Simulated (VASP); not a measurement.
# Si2Ge (P2_1/m) in VASP: single point with PBE

Aim: the single point of Si2Ge with PBE.

Everything below comes from runs of VASP 6.6.1. Logs are shortened: lines on timing, memory, paths and dates and some standing lists are left out, and cuts for length are marked.

### Step 1. The cell of the first run

The structure is monoclinic, space group P2_1/m (No. 11). The conventional cell has a = 3.460 Å, b = 3.476 Å, c = 8.901 Å, α = 90.00°, β = 100.97°, γ = 90.00°. Ge (site symmetry m) has 10 Si at 2.69 to 3.33 Å and 4 Ge at 3.46 to 3.48 Å within 3.6 Å. Si (site symmetry m) has 6 Si at 2.44 to 3.48 Å and 6 Ge at 2.69 to 3.33 Å within 3.5 Å. Si (site symmetry m) has 4 Si at 2.50 Å and 4 Ge at 2.75 to 3.16 Å within 3.3 Å.

### Step 2. Single point, PBE

File INCAR:

```
ALGO = Fast ; EDIFF = 1E-6
ENCUT = 520 ; GGA = PE
ISIF = 2 ; ISMEAR = 0
LASPH = True ; LCHARG = False
LREAL = False ; LWAVE = False
NBANDS = 56 ; NELM = 80
PREC = Accurate ; SIGMA = 0.1
```

File KPOINTS:

```
k-points
0
Gamma
  8 8 6
```

File POSCAR:

```
Si2Ge
1.0
    3.4603123284     -0.0072854208     -3.4756978514
    3.4603123284     -0.0072854208      3.4756978514
   -1.7121177147     -8.7352323649      0.0000000000
Ge Si
4 8
Direct
    0.0687155279      0.8187155279      0.7737331272
    0.5687155279      0.3187155279      0.7737331272
    0.9312844721      0.1812844721      0.2262668728
    0.4312844721      0.6812844721      0.2262668728
    0.8995463303      0.6495463303      0.0983107899
    0.3995463303      0.1495463303      0.0983107899
    0.1004536697      0.3504536697      0.9016892101
    0.6004536697      0.8504536697      0.9016892101
    0.7569062693      0.5069062693      0.5286177449
    0.2569062693      1.0069062693      0.5286177449
    0.2430937307      0.4930937307      0.4713822551
    0.7430937307     -0.0069062693      0.4713822551
```

Potentials or basis: VASP PAW PBE potentials, release 64 (Ge_d, Si).

On the command line:

```console
cat potpaw_PBE.64/Ge_d/POTCAR potpaw_PBE.64/Si/POTCAR > POTCAR
mpirun -np 1 vasp_std > vasp.out
```

OUTCAR:

```text
EDIFF = 1E-6
   ENCUT = 520
   GGA = PE
   ISIF = 2
   ISMEAR = 0
   LASPH = True
   LREAL = False
   NELM = 80
   PREC = Accurate

 ion  position               nearest neighbor table
   1  0.069  0.819  0.774-   7 2.69   8 2.69   8 2.70   7 2.70  10 2.75   9 2.76
   2  0.569  0.319  0.774-   7 2.69   8 2.69   7 2.70   8 2.70   9 2.75  10 2.76
   3  0.931  0.181  0.226-   5 2.69   6 2.69   5 2.70   6 2.70  12 2.75  11 2.76
   4  0.431  0.681  0.226-   5 2.69   6 2.69   6 2.70   5 2.70  11 2.75  12 2.76
   5  0.900  0.650  0.098-   7 2.44   8 2.44   3 2.69   4 2.69   4 2.70   3 2.70
   6  0.400  0.150  0.098-   7 2.44   8 2.44   3 2.69   4 2.69   3 2.70   4 2.70
   7  0.100  0.350  0.902-   5 2.44   6 2.44   1 2.69   2 2.69   1 2.70   2 2.70
   8  0.600  0.850  0.902-   5 2.44   6 2.44   1 2.69   2 2.69   2 2.70   1 2.70
   9  0.757  0.507  0.529-  12 2.50  11 2.50  11 2.50  12 2.50   2 2.75   1 2.76
  10  0.257  0.007  0.529-  11 2.50  12 2.50  11 2.50  12 2.50   1 2.75   2 2.76
  11  0.243  0.493  0.471-   9 2.50  10 2.50   9 2.50  10 2.50   4 2.75   3 2.76
  12  0.743  0.993  0.471-  10 2.50   9 2.50   9 2.50  10 2.50   3 2.75   4 2.76

  LATTYP: Found a base centered monoclinic cell.
 ALAT       =     6.9206399957
 B/A-ratio  =     1.0044440553
 C/A-ratio  =     1.2862162839
 COS(beta)  =    -0.1902751274

  Lattice vectors:

 A1 = (   3.4603123284,  -0.0072854208,  -3.4756978514)
 A2 = (   3.4603123284,  -0.0072854208,   3.4756978514)
 A3 = (  -1.7121177147,  -8.7352323649,   0.0000000000)

Analysis of symmetry for initial positions (statically):
=====================================================================
 Subroutine PRICEL returns following result:

  LATTYP: Found a simple monoclinic cell.
 ALAT       =     3.4603199978
 B/A-ratio  =     1.0044440553
 C/A-ratio  =     2.5724325678
 COS(beta)  =    -0.1902751274

  Lattice vectors:

 A1 = (   3.4603123284,  -0.0072854208,   0.0000000000)
 A2 = (   0.0000000000,   0.0000000000,   3.4756978514)
 A3 = (  -1.7121177147,  -8.7352323649,   0.0000000000)

   2 primitive cells build up your supercell.

 Routine SETGRP: Setting up the symmetry group for a
 base centered monoclinic supercell.

 Subroutine GETGRP returns: Found  4 space group operations
 (whereof  2 operations were pure point group operations)
 out of a pool of  4 trial point group operations.

The static configuration has the point symmetry S_2 .
 The point group associated with its full space group is C_2h.

Analysis of symmetry for dynamics (positions and initial velocities):
=====================================================================
 Subroutine PRICEL returns following result:

  LATTYP: Found a simple monoclinic cell.
 ALAT       =     3.4603199978
 B/A-ratio  =     1.0044440553
 C/A-ratio  =     2.5724325678
 COS(beta)  =    -0.1902751274

  Lattice vectors:

 A1 = (   3.4603123284,  -0.0072854208,   0.0000000000)
 A2 = (   0.0000000000,   0.0000000000,   3.4756978514)
 A3 = (  -1.7121177147,  -8.7352323649,   0.0000000000)

   2 primitive cells build up your supercell.

 Routine SETGRP: Setting up the symmetry group for a
 base centered monoclinic supercell.

 Subroutine GETGRP returns: Found  4 space group operations
 (whereof  2 operations were pure point group operations)
 out of a pool of  4 trial point group operations.

The dynamic configuration has the point symmetry S_2 .
 The point group associated with its full space group is C_2h.

 Subroutine INISYM returns: Found  4 space group operations
 (whereof  2 operations are pure point group operations),
 and found     2 'primitive' translations

----------------------------------------------------------------------------------------

                                     Primitive cell

  volume of cell :     105.1020

  direct lattice vectors                    reciprocal lattice vectors
     3.460312328 -0.007285421  0.000000000     0.288872047 -0.056619324 -0.000000000
     0.000000000  0.000000000  3.475697851     0.000000000  0.000000000  0.287712006
    -1.712117715 -8.735232365  0.000000000    -0.000240927 -0.114431702  0.000000000

  length of vectors
     3.460319998  3.475697851  8.901439858     0.294368489  0.287712006  0.114431955

  position of ions in fractional coordinates (direct lattice)
     0.887431056  0.750000000  0.773733127
     0.112568944  0.250000000  0.226266873
     0.549092661  0.750000000  0.098310790
     0.450907339  0.250000000  0.901689210
     0.263812539  0.750000000  0.528617745
     0.736187461  0.250000000  0.471382255

  ion indices of the primitive-cell ions
   primitive index   ion index
                 1           1
                 2           3
                 3           5
                 4           7
                 5          10
                 6          11

----------------------------------------------------------------------------------------

 KPOINTS: k-points

Automatic generation of k-mesh.
 Grid dimensions read from file:
 generate k-points for:    8    8    6

 Generating k-lattice:

  Cartesian coordinates                     Fractional coordinates (reciprocal lattice)
     0.018054503 -0.003538708 -0.017982000     0.125000000  0.000000000  0.000000000
     0.018054503 -0.003538708  0.017982000     0.000000000  0.125000000  0.000000000
    -0.000040155 -0.019071950  0.000000000     0.000000000  0.000000000  0.166666667

  Length of vectors
     0.025726249  0.025726249  0.019071993

  Shift w.r.t. Gamma in fractional coordinates (k-lattice)
     0.000000000  0.000000000  0.000000000

 Subroutine IBZKPT returns following result:
 ===========================================

 Found    114 irreducible k-points:

 Following reciprocal coordinates:
            Coordinates               Weight
  0.000000  0.000000  0.000000      1.000000
  0.125000 -0.000000  0.000000      4.000000
  0.250000 -0.000000  0.000000      4.000000
  0.375000  0.000000 -0.000000      4.000000
  0.500000 -0.000000  0.000000      2.000000
  0.125000  0.125000  0.000000      2.000000
[... 16 lines left out ...]
  0.125000 -0.000000  0.166667      4.000000
  0.250000 -0.000000  0.166667      4.000000
 [... further k-points ...]
   k-points           NKPTS =    114   k-points in BZ     NKDIM =    114   number of bands    NBANDS=     56
   number of dos      NEDOS =    301   number of ions     NIONS =     12
   total plane-waves  NPLWV =  90720
   dimension x,y,z NGX =    36 NGY =   36 NGZ =   70
   dimension x,y,z NGXF=    72 NGYF=   72 NGZF=  140
   ions per type =               4   8
   NGX,Y,Z   is equivalent  to a cutoff of  12.20, 12.20, 13.07 a.u.
   NGXF,Y,Z  is equivalent  to a cutoff of  24.41, 24.41, 26.15 a.u.
 SYSTEM =  unknown system
   PREC   = accura    normal or accurate (medium, high low for compatibility)
   ISTART =      0    job   : 0-new  1-cont  2-samecut
   ICHARG =      2    charge: 1-file 2-atom 10-const
   ISPIN  =      1    spin polarized calculation?
   LNONCOLLINEAR =      F non collinear calculations
   LSORBIT =      F    spin-orbit coupling
   LASPH  =      T    aspherical Exc in radial PAW
   ENCUT  =  520.0 eV  38.22 Ry    6.18 a.u.   9.12  9.12 16.55*2*pi/ulx,y,z
   NELM   =     80;   NELMIN=  2; NELMDL= -5     # of ELM steps
   EDIFF  = 0.1E-05   stopping-criterion for ELM
   LREAL  =      F    real-space projection
   EDIFFG = 0.1E-04   stopping-criterion for IOM
   NSW    =      0    number of steps for IOM
   IBRION =     -1    ionic relax: 0-MD 1-quasi-New 2-CG
   NFREE  =      0    steps in history (QN), initial steepest desc. (CG)
   ISIF   =      2    stress and relaxation
   ISYM   =      2    0-nonsym 1-usesym 2-fastsym
   POTIM  = 0.5000    time-step for ionic-motion
   TEBEG  =    0.0;   TEEND  =   0.0 temperature during run
   PSTRESS=    0.0 pullay stress
   NELECT =      88.0000    total number of electrons
   NUPDOWN=      -1.0000    fix difference up-down
   EMIN   =  10.00;   EMAX   =-10.00  energy-range for DOS
   EFERMI =   0.00;   METHOD = LEGACY
   ISMEAR =     0;   SIGMA  =   0.10  broadening in eV -4-tet -1-fermi 0-gaus
   EFERMI_NEDOS =   21; number of points for ismear=-14 and -15
   IALGO  =     68    algorithm
   IMIX   =      4    mixing-type and parameters
     AMIX     =   0.40;   BMIX     =  1.00
     AMIX_MAG =   1.60;   BMIX_MAG =  1.00
  volume/ion in A,a.u.               =      17.52       118.21
  Fermi-wavevector in a.u.,A,eV,Ry     =   1.224678  2.314307 20.406525  1.499837
  Thomas-Fermi vector in A             =   2.359744
   LORBIT       =      0    0 simple, 1 ext, 2 COOP (PROOUT), +10 PAW based schemes
   GGA     = PE    functional components
   LHFCALC =     F    Hartree Fock is set to
   AEXX    =    0.0000 exact exchange contribution
   IVDW    =     0    specifies the selected vdW correction
   LEPSILON=     F    determine dielectric tensor
   LRPA    =     F    only Hartree local field effects (RPA)
 non-spin polarized calculation
 RMM-DIIS sequential band-by-band and
 Gauss-broadening in eV      SIGMA  =   0.10
  energy-cutoff  :      520.00
  volume of cell :      210.20
 maximum number of plane-waves:      5685
   NGX = 19   NGY = 19   NGZ = 33

 number of electron      87.9999936 magnetization

 Free energy of the ion-electron system (eV)
  ---------------------------------------------------
  ext. energy  EPLUGINS =         0.00000000
  ---------------------------------------------------
  free energy    TOTEN  =       -56.23701449 eV

  energy without entropy =      -56.21269633  energy(sigma->0) =      -56.22485541

 E-fermi :   7.5110     XC(G=0): -10.7320

 val. band max:        7.5093310089   @ k =  -0.1250   0.0000   0.1667
 cond. band min:       7.5143464501   @ k =   0.2500   0.2500   0.1667
 fundamental gap:      0.0050154412
 Fermi energy:         7.5110351494

 k-point     1 :       0.0000    0.0000    0.0000
  band No.  band energies     occupation
      1     -17.1555      2.00000
      2     -17.1547      2.00000
      3     -17.1504      2.00000
      4     -17.1504      2.00000
      5     -17.1497      2.00000
      6     -17.1497      2.00000
[... 48 lines left out ...]
     55      11.1991      0.00000
     56      11.2681      0.00000

 k-point     2 :       0.1250   -0.0000    0.0000
  band No.  band energies     occupation
      1     -17.1548      2.00000
      2     -17.1540      2.00000
      3     -17.1502      2.00000
      4     -17.1501      2.00000
      5     -17.1496      2.00000
      6     -17.1492      2.00000
[... 48 lines left out ...]
     55      10.4884      0.00000
     56      11.3355      0.00000

 k-point     3 :       0.2500   -0.0000    0.0000
  band No.  band energies     occupation
      1     -17.1529      2.00000
      2     -17.1522      2.00000
      3     -17.1497      2.00000
      4     -17.1493      2.00000
      5     -17.1487      2.00000
      6     -17.1482      2.00000
[... 1172 lines left out ...]
 k-point    23 :       0.1250   -0.0000    0.1667
  band No.  band energies     occupation
      1     -17.1547      2.00000
      2     -17.1541      2.00000
      3     -17.1502      2.00000
      4     -17.1501      2.00000
      5     -17.1495      2.00000
      6     -17.1492      2.00000
[... 48 lines left out ...]
     55      10.7956      0.00000
     56      11.1847      0.00000

 k-point    24 :       0.2500   -0.0000    0.1667
  band No.  band energies     occupation
      1     -17.1528      2.00000
      2     -17.1522      2.00000
      3     -17.1496      2.00000
      4     -17.1494      2.00000
      5     -17.1486      2.00000
      6     -17.1482      2.00000
[... 48 lines left out ...]
     55      10.7982      0.00000
     56      11.4943      0.00000

 [... further k-points ...]

------------------------ aborting loop because EDIFF is reached ----------------------------------------

  FORCE on cell =-STRESS in cart. coord.  units (eV):
  Direction    XX          YY          ZZ          XY          YZ          ZX
  --------------------------------------------------------------------------------------
  -------------------------------------------------------------------------------------
  Total       -0.0297756     -0.0264310     -0.0146396     -0.0312377      0.0000000      0.0000000
  in kB       -0.2269500     -0.2014572     -0.1115833     -0.2380943      0.0000000      0.0000000
  external PRESSURE =      -0.1799969 kB  Pullay stress =       0.0000000 kB

 VOLUME and BASIS-vectors are now :
 -----------------------------------------------------------------------------
  energy-cutoff  :      520.00
  volume of cell :      210.20
      direct lattice vectors                 reciprocal lattice vectors
     3.460312328 -0.007285421 -3.475697851     0.144436023 -0.028309662 -0.143856003
     3.460312328 -0.007285421  3.475697851     0.144436023 -0.028309662  0.143856003
    -1.712117715 -8.735232365  0.000000000    -0.000240927 -0.114431702  0.000000000

 POSITION                                       TOTAL-FORCE (eV/Angst)
 -----------------------------------------------------------------------------------
      1.74607     -6.76520      2.60677         0.001734      0.003367      0.000000
      1.74607     -6.76520     -0.86892         0.001734      0.003367      0.000000
      3.46244     -1.98460     -2.60677        -0.001734     -0.003367      0.000000
      3.46244     -1.98460      0.86892        -0.001734     -0.003367      0.000000
      5.19202     -0.87005     -0.86892        -0.003112      0.000570      0.000000
      1.73171     -0.86277     -0.86892        -0.003112      0.000570      0.000000
      0.01648     -7.87975      0.86892         0.003112     -0.000570      0.000000
      3.47679     -7.88704      0.86892         0.003112     -0.000570      0.000000
      3.46813     -4.62681     -0.86892         0.002998     -0.005197      0.000000
      0.00782     -4.61952     -0.86892         0.002998     -0.005197      0.000000
      1.74038     -4.12300      0.86892        -0.002998      0.005197      0.000000
      5.20069     -4.13028      0.86892        -0.002998      0.005197      0.000000
 -----------------------------------------------------------------------------------
    total drift:                                0.000000     -0.000000      0.000000

  FREE ENERGIE OF THE ION-ELECTRON SYSTEM (eV)
  ---------------------------------------------------
  free  energy   TOTEN  =       -56.2370144862 eV

  energy  without entropy=      -56.2126963266  energy(sigma->0) =      -56.22485541
```

It took 12 min on 1 thread of Oxide Virtual Turin-like, shared host; peak memory 0.92 GiB.

What came out:

```
Free energy            : -56.2370 eV
Pressure               : 0.0 GPa
Largest force          : 0.006 eV/Å
Band gap on the k mesh : zero (bands 44 and 45 overlap by 2.07 eV)
```

Forces on the atoms (eV/Å):
```
Ge   0.002  0.003  0.000
Ge   0.002  0.003  0.000
Ge  -0.002 -0.003  0.000
Ge  -0.002 -0.003  0.000
Si  -0.003  0.001  0.000
Si  -0.003  0.001  0.000
Si   0.003 -0.001  0.000
Si   0.003 -0.001  0.000
Si   0.003 -0.005  0.000
Si   0.003 -0.005  0.000
Si  -0.003  0.005  0.000
Si  -0.003  0.005  0.000
```

Levels at points of the mesh, in eV from the Fermi level:
| k point | band 40 | band 41 | band 42 | band 43 | band 44 | band 45 | band 46 | band 47 | band 48 | band 49 |
| --- | --- | --- | --- | --- | --- | --- | --- | --- | --- | --- |
| (0.00, 0.00, 0.00) | -1.23 | -0.98 | -0.92 | -0.92 | -0.19 | -0.19 | -0.17 | 0.11 | 0.27 | 0.96 |
| (0.50, 0.00, 0.00) | -2.39 | -2.27 | -2.27 | -0.40 | -0.40 | 0.16 | 0.16 | 1.26 | 1.26 | 1.84 |
| (0.50, 0.50, 0.00) | -0.16 | 0.08 | 0.68 | 0.68 | 0.96 | 1.10 | 1.90 | 1.90 | 2.45 | 2.54 |
| (0.00, 0.00, 0.50) | -1.75 | -1.66 | -0.96 | -0.96 | -0.56 | -0.24 | -0.24 | 0.18 | 0.23 | 0.70 |
| (0.50, 0.00, 0.50) | -2.38 | -1.17 | -1.17 | -0.35 | -0.35 | 0.40 | 0.40 | 1.00 | 1.00 | 1.85 |
| (0.50, 0.50, 0.50) | 0.45 | 0.45 | 0.62 | 0.62 | 0.99 | 1.07 | 2.18 | 2.18 | 2.37 | 2.51 |
